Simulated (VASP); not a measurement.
SbAu3S3:

```
Sb S Au
1.0
     5.46998    0.00000    0.00000
     0.00000    5.46998    0.00000
     0.00000    0.00000    5.46998
Sb S Au
1 3 3
Direct
  0.50000 0.50000 0.50000
  0.50000 0.00000 0.00000
  0.00000 0.50000 0.00000
  0.00000 0.00000 0.50000
  0.50000 0.50000 0.00000
  0.00000 0.50000 0.50000
  0.50000 0.00000 0.50000
```

The cell was generated, and may not be a known phase.

- Program: VASP 6.6.1
- Task: relaxation of cell and atoms
- Functional: PBE
- Potentials or basis: VASP PAW PBE potentials, release 64 (Sb, S, Au)
- Cutoff: 500 eV
- k mesh: 2 × 2 × 2
- Occupations: gaussian, width 0.15 eV
- Spin: no spin polarisation

At the start: pressure -4.4 GPa; volume 23.38 Å³/atom.

How do energy, volume and symmetry change on relaxing?

Over 3 steps the energy falls by 21.0 meV/atom and the volume is 21.90 Å³/atom (-6.3 %); space group Pm-3m (No. 221, to 0.1 Å) before and after.

The path:
```
step  energy change (eV)  largest force (eV/Å)  pressure (GPa)  volume (Å³)
   1              0.0000                0.0000           -4.44       163.67
   2             -0.1164                0.0000            2.21       148.79
   3             -0.1472                0.0000            0.01       153.33
```

Final structure:
```xyz
7
Lattice="5.3523 0.0000 0.0000 0.0000 5.3523 0.0000 0.0000 0.0000 5.3523" Properties=species:S:1:pos:R:3 pbc="T T T"
Sb    2.6761    2.6761    2.6761
S     2.6761    0.0000    0.0000
S     0.0000    2.6761    0.0000
S     0.0000    0.0000    2.6761
Au    2.6761    2.6761    0.0000
Au    0.0000    2.6761    2.6761
Au    2.6761    0.0000    2.6761
```

Caveat: the k points lie up to 0.59 Å⁻¹ apart in the final cell, too coarse for converged energies and pressures of a metal; the highest band is partly filled, so the run has too few bands.

Time and hardware: the PBE cell relaxation behind this (7 atoms in its input) took 88 s of wall time on one MPI rank of Intel Xeon 8481C. The command was `mpirun -np 1 vasp_std > vasp.out`. The host was shared, so the time is rough.
